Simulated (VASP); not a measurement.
# BN (P-1) in VASP: single point with PBEsol

Aim: the single point of BN with PBEsol.

All numbers are computed with VASP 6.6.1; they aren't measurements. Logs are shortened: lines on timing, memory, paths and dates and some standing lists are left out, and cuts for length are marked.

## 1. The cell of the first run

The typed cell holds 4 atoms: a = 2.505 Å, b = 2.537 Å, c = 6.663 Å, α = 90.62°, β = 91.71°, γ = 121.27°.

## 2. Single point, PBEsol (equal xy, yz and zx shear strains of -3 %)

INCAR

```
SYSTEM = BN
PREC = Accurate
ENCUT = 520
EDIFF = 1E-6
ISMEAR = -1
SIGMA = 0.02
LREAL = .False.
LASPH = .True.
NELM = 80
ALGO = Normal
ISIF = 2
LWAVE = .False.
LCHARG = .False.
GGA = PS
NBANDS = 16
```

KPOINTS

```
regular mesh
0
Gamma
  11 11 4
  0 0 0
```

POSCAR

```
BN
1.0
    2.5039917043     -0.0375598756     -0.0375598756
   -1.2845236586      2.1873003646     -0.0137478686
   -0.0999180000     -0.0999180000      6.6612000000
B N
2 2
Direct
    0.3333333333      0.6666666667      0.2500000000
    0.6666666667      0.3333333333      0.7500000000
    0.3333333333      0.6666666667      0.7500000000
    0.6666666667      0.3333333333      0.2500000000
```

Potentials or basis: VASP PAW PBE potentials, release 64 (B, N).

The run is started by

```console
> cat potpaw_PBE.64/B/POTCAR potpaw_PBE.64/N/POTCAR > POTCAR
> mpirun -np 1 vasp_std > vasp.out
```

OUTCAR:

```text
SYSTEM = BN
   PREC = Accurate
   ENCUT = 520
   EDIFF = 1E-6
   ISMEAR = -1
   LREAL = .False.
   LASPH = .True.
   NELM = 80
   ISIF = 2
   GGA = PS

 ion  position               nearest neighbor table
   1  0.333  0.667  0.250-   4 1.43   4 1.45   4 1.46
   2  0.667  0.333  0.750-   3 1.43   3 1.45   3 1.46
   3  0.333  0.667  0.750-   2 1.43   2 1.45   2 1.46
   4  0.667  0.333  0.250-   1 1.43   1 1.45   1 1.46

  LATTYP: Found a triclinic cell.
 ALAT       =     2.4720677517
 B/A-ratio  =     1.0131417463
 C/A-ratio  =     2.6951925556
 COS(alpha) =     0.0297616073
 COS(beta)  =     0.0411893908
 COS(gamma) =     0.4804578458

  Lattice vectors:

 A1 = (   1.2194680457,   2.1497404890,  -0.0513077442)
 A2 = (   2.5039917043,  -0.0375598756,  -0.0375598756)
 A3 = (   0.0999180000,   0.0999180000,  -6.6612000000)

Analysis of symmetry for initial positions (statically):
=====================================================================
 Subroutine PRICEL returns:
 Original cell was already a primitive cell.

 Routine SETGRP: Setting up the symmetry group for a
 triclinic supercell.

 Subroutine GETGRP returns: Found  2 space group operations
 (whereof  2 operations were pure point group operations)
 out of a pool of  2 trial point group operations.

The static configuration has the point symmetry S_2 .

Analysis of symmetry for dynamics (positions and initial velocities):
=====================================================================
 Subroutine PRICEL returns:
 Original cell was already a primitive cell.

 Routine SETGRP: Setting up the symmetry group for a
 triclinic supercell.

 Subroutine GETGRP returns: Found  2 space group operations
 (whereof  2 operations were pure point group operations)
 out of a pool of  2 trial point group operations.

The dynamic configuration has the point symmetry S_2 .

 Subroutine INISYM returns: Found  2 space group operations
 (whereof  2 operations are pure point group operations),
 and found     1 'primitive' translations

----------------------------------------------------------------------------------------

                                     Primitive cell

  volume of cell :      36.1454

  direct lattice vectors                    reciprocal lattice vectors
     2.503991704 -0.037559876 -0.037559876     0.403057732  0.236761783  0.009597293
    -1.284523659  2.187300365 -0.013747869     0.007025706  0.461354686  0.007025706
    -0.099918000 -0.099918000  6.661200000     0.002287184  0.002287183  0.150191716

  length of vectors
     2.504555039  2.536626287  6.662698601     0.467550837  0.461461665  0.150226543

  position of ions in fractional coordinates (direct lattice)
     0.333333333  0.666666667  0.250000000
     0.666666667  0.333333333  0.750000000
     0.333333333  0.666666667  0.750000000
     0.666666667  0.333333333  0.250000000

  ion indices of the primitive-cell ions
   primitive index   ion index
                 1           1
                 2           2
                 3           3
                 4           4

----------------------------------------------------------------------------------------

 KPOINTS: regular mesh

Automatic generation of k-mesh.
 Grid dimensions read from file:
 generate k-points for:   11   11    4

 Generating k-lattice:

  Cartesian coordinates                     Fractional coordinates (reciprocal lattice)
     0.036641612  0.021523798  0.000872481     0.090909091 -0.000000000  0.000000000
     0.000638701  0.041941335  0.000638701     0.000000000  0.090909091  0.000000000
     0.000571796  0.000571796  0.037547929    -0.000000000  0.000000000  0.250000000

  Length of vectors
     0.042504622  0.041951060  0.037556636

  Shift w.r.t. Gamma in fractional coordinates (k-lattice)
     0.000000000  0.000000000  0.000000000

 Subroutine IBZKPT returns following result:
 ===========================================

 Found    243 irreducible k-points:

 Following reciprocal coordinates:
            Coordinates               Weight
  0.000000  0.000000  0.000000      1.000000
  0.090909  0.000000 -0.000000      2.000000
  0.181818  0.000000 -0.000000      2.000000
  0.272727  0.000000 -0.000000      2.000000
  0.363636 -0.000000  0.000000      2.000000
  0.454545  0.000000 -0.000000      2.000000
[... 16 lines left out ...]
  0.454545  0.181818  0.000000      2.000000
 -0.454545  0.181818  0.000000      2.000000
 [... further k-points ...]
   k-points           NKPTS =    243   k-points in BZ     NKDIM =    243   number of bands    NBANDS=     16
   number of dos      NEDOS =    301   number of ions     NIONS =      4
   total plane-waves  NPLWV =  20000
   dimension x,y,z NGX =    20 NGY =   20 NGZ =   50
   dimension x,y,z NGXF=    40 NGYF=   40 NGZF=  100
   ions per type =               2   2
   NGX,Y,Z   is equivalent  to a cutoff of  13.28, 13.11, 12.48 a.u.
   NGXF,Y,Z  is equivalent  to a cutoff of  26.55, 26.22, 24.95 a.u.
 SYSTEM =  BN
   PREC   = accura    normal or accurate (medium, high low for compatibility)
   ISTART =      0    job   : 0-new  1-cont  2-samecut
   ICHARG =      2    charge: 1-file 2-atom 10-const
   ISPIN  =      1    spin polarized calculation?
   LNONCOLLINEAR =      F non collinear calculations
   LSORBIT =      F    spin-orbit coupling
   LASPH  =      T    aspherical Exc in radial PAW
   ENCUT  =  520.0 eV  38.22 Ry    6.18 a.u.   4.66  4.72 12.39*2*pi/ulx,y,z
   NELM   =     80;   NELMIN=  2; NELMDL= -5     # of ELM steps
   EDIFF  = 0.1E-05   stopping-criterion for ELM
   LREAL  =      F    real-space projection
   EDIFFG = 0.1E-04   stopping-criterion for IOM
   NSW    =      0    number of steps for IOM
   IBRION =     -1    ionic relax: 0-MD 1-quasi-New 2-CG
   NFREE  =      0    steps in history (QN), initial steepest desc. (CG)
   ISIF   =      2    stress and relaxation
   ISYM   =      2    0-nonsym 1-usesym 2-fastsym
   POTIM  = 0.5000    time-step for ionic-motion
   TEBEG  =    0.0;   TEEND  =   0.0 temperature during run
   PSTRESS=    0.0 pullay stress
   NELECT =      16.0000    total number of electrons
   NUPDOWN=      -1.0000    fix difference up-down
   EMIN   =  10.00;   EMAX   =-10.00  energy-range for DOS
   EFERMI =   0.00;   METHOD = LEGACY
   ISMEAR =    -1;   SIGMA  =   0.02  broadening in eV -4-tet -1-fermi 0-gaus
   EFERMI_NEDOS =   21; number of points for ismear=-14 and -15
   IALGO  =     38    algorithm
   IMIX   =      4    mixing-type and parameters
     AMIX     =   0.40;   BMIX     =  1.00
     AMIX_MAG =   1.60;   BMIX_MAG =  1.00
  volume/ion in A,a.u.               =       9.04        60.98
  Fermi-wavevector in a.u.,A,eV,Ry     =   1.247663  2.357741 21.179682  1.556663
  Thomas-Fermi vector in A             =   2.381785
   LORBIT       =      0    0 simple, 1 ext, 2 COOP (PROOUT), +10 PAW based schemes
   GGA     = PS    functional components
   LHFCALC =     F    Hartree Fock is set to
   AEXX    =    0.0000 exact exchange contribution
   IVDW    =     0    specifies the selected vdW correction
   LEPSILON=     F    determine dielectric tensor
   LRPA    =     F    only Hartree local field effects (RPA)
 non-spin polarized calculation
  energy-cutoff  :      520.00
  volume of cell :       36.15
 maximum number of plane-waves:       987
   NGX =  9   NGY =  9   NGZ = 25

 number of electron      15.9999997 magnetization

 Free energy of the ion-electron system (eV)
  ---------------------------------------------------
  ext. energy  EPLUGINS =         0.00000000
  ---------------------------------------------------
  free energy    TOTEN  =       -36.52760040 eV

  energy without entropy =      -36.52760040  energy(sigma->0) =      -36.52760040

 E-fermi :   2.6709     XC(G=0): -10.2869

 val. band max:        2.2064865229   @ k =   0.3636   0.2727   0.0000
 cond. band min:       6.3293047856   @ k =   0.4545   0.4545   0.0000
 fundamental gap:      4.1228182627
 Fermi energy:         2.6709242927

 k-point     1 :       0.0000    0.0000    0.0000
  band No.  band energies     occupation
      1     -15.5894      2.00000
      2     -15.2913      2.00000
      3      -4.1128      2.00000
      4      -1.9586      2.00000
      5       0.7945      2.00000
      6       0.8324      2.00000
[... 8 lines left out ...]
     15      14.7695      0.00000
     16      15.1651      0.00000

 k-point     2 :       0.0909    0.0000   -0.0000
  band No.  band energies     occupation
      1     -15.4222      2.00000
      2     -15.1299      2.00000
      3      -3.8827      2.00000
      4      -1.7532      2.00000
      5       0.2834      2.00000
      6       0.3087      2.00000
[... 8 lines left out ...]
     15      14.5829      0.00000
     16      15.3891      0.00000

 k-point     3 :       0.1818    0.0000   -0.0000
  band No.  band energies     occupation
      1     -14.9307      2.00000
      2     -14.6562      2.00000
      3      -3.2019      2.00000
      4      -1.3053      2.00000
      5      -1.2749      2.00000
      6      -1.1508      2.00000
[... 8 lines left out ...]
     15      16.2151      0.00000
     16      16.6895      0.00000

 k-point     4 :       0.2727    0.0000   -0.0000
  band No.  band energies     occupation
      1     -14.1543      2.00000
      2     -13.9114      2.00000
      3      -3.2964      2.00000
      4      -3.2415      2.00000
      5      -2.1071      2.00000
      6      -1.1553      2.00000
[... 8 lines left out ...]
     15      17.7360      0.00000
     16      18.8371      0.00000
[... 324 lines left out ...]
 k-point    22 :       0.3636    0.1818   -0.0000
  band No.  band energies     occupation
      1     -12.0915      2.00000
      2     -12.0129      2.00000
      3      -6.1900      2.00000
      4      -6.1242      2.00000
      5      -3.6114      2.00000
      6      -3.5356      2.00000
[... 8 lines left out ...]
     15      16.8106      0.00000
     16      19.8071      0.00000

 k-point    23 :       0.4545    0.1818    0.0000
  band No.  band energies     occupation
      1     -12.1229      2.00000
      2     -12.0378      2.00000
      3      -6.1421      2.00000
      4      -6.0752      2.00000
      5      -3.6343      2.00000
      6      -3.5607      2.00000
[... 8 lines left out ...]
     15      16.9870      0.00000
     16      19.8123      0.00000

 k-point    24 :      -0.4545    0.1818    0.0000
  band No.  band energies     occupation
      1     -12.8782      2.00000
      2     -12.7061      2.00000
      3      -5.0943      2.00000
      4      -5.0628      2.00000
      5      -3.1412      2.00000
      6      -3.0813      2.00000
[... 8 lines left out ...]
     15      17.1208      0.00000
     16      19.2348      0.00000

 [... further k-points ...]
[... 5 lines left out ...]
  --------------------------------------------------------------------------------------
  -------------------------------------------------------------------------------------
  Total        0.2341399      0.2259276      0.1704532      2.5076747     -0.0085971     -0.0086918
  in kB       10.3784694     10.0144516      7.5554983    111.1550217     -0.3810762     -0.3852711
  external PRESSURE =       9.3161398 kB  Pullay stress =       0.0000000 kB

 VOLUME and BASIS-vectors are now :
 -----------------------------------------------------------------------------
  energy-cutoff  :      520.00
  volume of cell :       36.15
      direct lattice vectors                 reciprocal lattice vectors
     2.503991704 -0.037559876 -0.037559876     0.403057732  0.236761783  0.009597293
    -1.284523659  2.187300365 -0.013747869     0.007025706  0.461354686  0.007025706
    -0.099918000 -0.099918000  6.661200000     0.002287184  0.002287183  0.150191716

 POSITION                                       TOTAL-FORCE (eV/Angst)
 -----------------------------------------------------------------------------------
     -0.04666      1.42070      1.64361         0.390399      0.027426     -0.007440
      1.16621      0.62912      4.96628        -0.390399     -0.027426      0.007440
     -0.09662      1.37074      4.97421         0.397273      0.027514     -0.005777
      1.21617      0.67908      1.63568        -0.397273     -0.027514      0.005777
 -----------------------------------------------------------------------------------
    total drift:                                0.000000     -0.000000     -0.000000

  FREE ENERGIE OF THE ION-ELECTRON SYSTEM (eV)
  ---------------------------------------------------
  free  energy   TOTEN  =       -36.5276004046 eV

  energy  without entropy=      -36.5276004046  energy(sigma->0) =      -36.52760040
```

Wall time 68 s (1 thread of Intel Xeon Platinum 8488C (Sapphire Rapids), shared host); peak memory 0.23 GiB.

Results:

```yaml
Free_energy: -36.5276 eV
Pressure: 0.9 GPa
Largest_force: 0.398 eV/Å
Band_gap_on_the_k_mesh: 4.12 eV (least direct gap 4.46 eV)
```

Forces in eV/Å, atoms in the order of the input:
```
B    0.390  0.027 -0.007
B   -0.390 -0.027  0.007
N    0.397  0.028 -0.006
N   -0.397 -0.028  0.006
```

Levels at points of the mesh, in eV from the valence-band top:
```csv
k point,band 6,band 7,band 8,band 9,band 10,band 11
"(0.00, 0.00, 0.00)",-1.37,-1.27,-1.23,5.00,10.11,10.97
"(0.00, 0.00, 0.50)",-1.39,-1.25,-1.25,7.38,7.38,11.14
```

Caveat: the cell differs from its parent crystal (equal xy, yz and zx shear strains of -3 %); the PAW data sets were made with another functional, which shifts forces and pressure a little.
